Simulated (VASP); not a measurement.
## LiMgOF (an interface model): single point with LDA

LiMgOF (an interface model):

```
Mg O Li F
1.0
     2.94202    0.00000    0.00000
     0.00000    2.94202    0.00000
     0.00000    0.00000   16.01434
Mg O Li F
4 4 4 4
Direct
  0.00000 0.00000 0.99996
  0.50000 0.50000 0.12942
  0.00000 0.00000 0.26029
  0.50000 0.50000 0.38976
  0.50000 0.50000 0.99826
  0.00000 0.00000 0.12973
  0.50000 0.50000 0.25998
  0.00000 0.00000 0.39146
  0.00000 0.00000 0.51470
  0.50000 0.50000 0.63602
  0.00000 0.00000 0.75369
  0.50000 0.50000 0.87501
  0.50000 0.50000 0.51759
  0.00000 0.00000 0.63517
  0.50000 0.50000 0.75454
  0.00000 0.00000 0.87212
```

```
Program                : VASP 6.6.1
Task                   : single point
Functional             : LDA
Potentials or basis    : VASP PAW LDA potentials, release 64 (Mg, O, Li_sv, F)
Cutoff                 : 650 eV
k mesh                 : 8 × 8 × 2
Occupations            : gaussian, width 0.03 eV
Spin                   : no spin polarisation
Dipole correction      : no
Further INCAR settings : ALGO = Normal; EDIFF = 1e-06; NBANDS = 50
```

| Quantity | Value |
| --- | --- |
| Pressure | -5.1 GPa |
| Largest force | 0.051 eV/Å |
| Band gap on the k mesh | 5.31 eV |

Forces on the atoms (eV/Å):
```
Mg   0.000  0.000 -0.014
Mg   0.000  0.000 -0.004
Mg   0.000  0.000  0.004
Mg   0.000  0.000  0.014
O    0.000  0.000  0.045
O    0.000  0.000  0.011
O    0.000  0.000 -0.011
O    0.000  0.000 -0.045
Li   0.000  0.000 -0.009
Li   0.000  0.000 -0.008
Li   0.000  0.000  0.008
Li   0.000  0.000  0.009
F    0.000  0.000 -0.051
F    0.000  0.000 -0.011
F    0.000  0.000  0.011
F    0.000  0.000  0.051
```

Stress tensor (GPa, compression positive):
```
-6.13  0.00  0.00
 0.00 -6.13  0.00
 0.00  0.00 -3.13
```

Levels at points of the mesh, in eV from the valence-band top:
| k point | band 32 | band 33 | band 34 | band 35 | band 36 | band 37 | band 38 | band 39 | band 40 | band 41 |
| --- | --- | --- | --- | --- | --- | --- | --- | --- | --- | --- |
| (0.00, 0.00, 0.00) | -0.35 | -0.28 | -0.28 | 0.00 | 0.00 | 5.31 | 6.29 | 6.51 | 8.33 | 8.44 |
| (0.50, 0.00, 0.00) | -0.81 | -0.61 | -0.61 | -0.42 | -0.42 | 7.55 | 7.55 | 8.19 | 8.19 | 8.58 |
| (0.50, 0.50, 0.00) | -1.60 | -1.58 | -1.58 | -1.08 | -1.08 | 9.41 | 9.41 | 10.40 | 10.40 | 10.46 |
| (0.00, 0.00, 0.50) | -0.35 | -0.28 | -0.28 | 0.00 | 0.00 | 5.37 | 5.95 | 7.17 | 7.46 | 9.31 |
| (0.50, 0.00, 0.50) | -0.82 | -0.61 | -0.61 | -0.42 | -0.42 | 7.59 | 7.59 | 8.06 | 8.06 | 8.70 |
| (0.50, 0.50, 0.50) | -1.60 | -1.58 | -1.58 | -1.08 | -1.08 | 9.42 | 9.42 | 10.40 | 10.40 | 10.47 |

Run time: 8.5 min on 1 thread of Intel Xeon 8481C, on a shared host, peak memory 0.37 GiB.
